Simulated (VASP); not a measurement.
Wanted: the native input for a VASP 6.6.1 run.

```yaml
Task: single point
Functional: PBE
Potentials_or_basis: VASP PAW PBE potentials, release 64 (Mg, O)
Cutoff: 520 eV
k_mesh: 12 × 12 × 1
Occupations: gaussian, width 0.01 eV
Spin: no spin polarisation
Dipole_correction: yes
Further_INCAR_settings: ALGO = Normal; EDIFF = 1e-06; NBANDS = 11; NELMDL = -8
```

The structure of MgO lies in POSCAR:

```
MgO
1.0
    3.2729104080      0.0000000000      0.0000000000
   -1.6364552040      2.8344235576      0.0000000000
    0.0000000000      0.0000000000     24.6000000000
Mg O
1 1
Direct
    0.3333333333      0.6666666667      0.3333333333
    0.6666666667      0.3333333333      0.3333333333
```

The input as run:

INCAR

```
SYSTEM = MgO
PREC = Accurate
ENCUT = 520
EDIFF = 1E-6
ISMEAR = 0
SIGMA = 0.01
LREAL = .False.
LASPH = .True.
NELM = 120
ALGO = Normal
ISIF = 2
LWAVE = .False.
LCHARG = .True.
LDIPOL = .True.
IDIPOL = 3
DIPOL = 0.5 0.5 0.333
GGA = PE
LELF = .True.
LVHAR = .True.
LVACPOTAV = .True.
NBANDS = 11
GGA_COMPAT = .False.
NELMDL = -8
```

KPOINTS

```
Automatic mesh
0
Gamma
  12 12 1
  0 0 0
```

Potentials or basis: VASP PAW PBE potentials, release 64 (Mg, O).

Run with:

```console
$ cat potpaw_PBE.64/Mg/POTCAR potpaw_PBE.64/O/POTCAR > POTCAR
$ mpirun -np 1 vasp_std > vasp.out
```

Results of the run:

```yaml
Band_gap_on_the_k_mesh: 3.43 eV (least direct gap 3.75 eV)
```

Run time: 56 s on 1 thread of Intel Xeon 8481C, with other jobs on the host, peak memory 0.31 GiB.
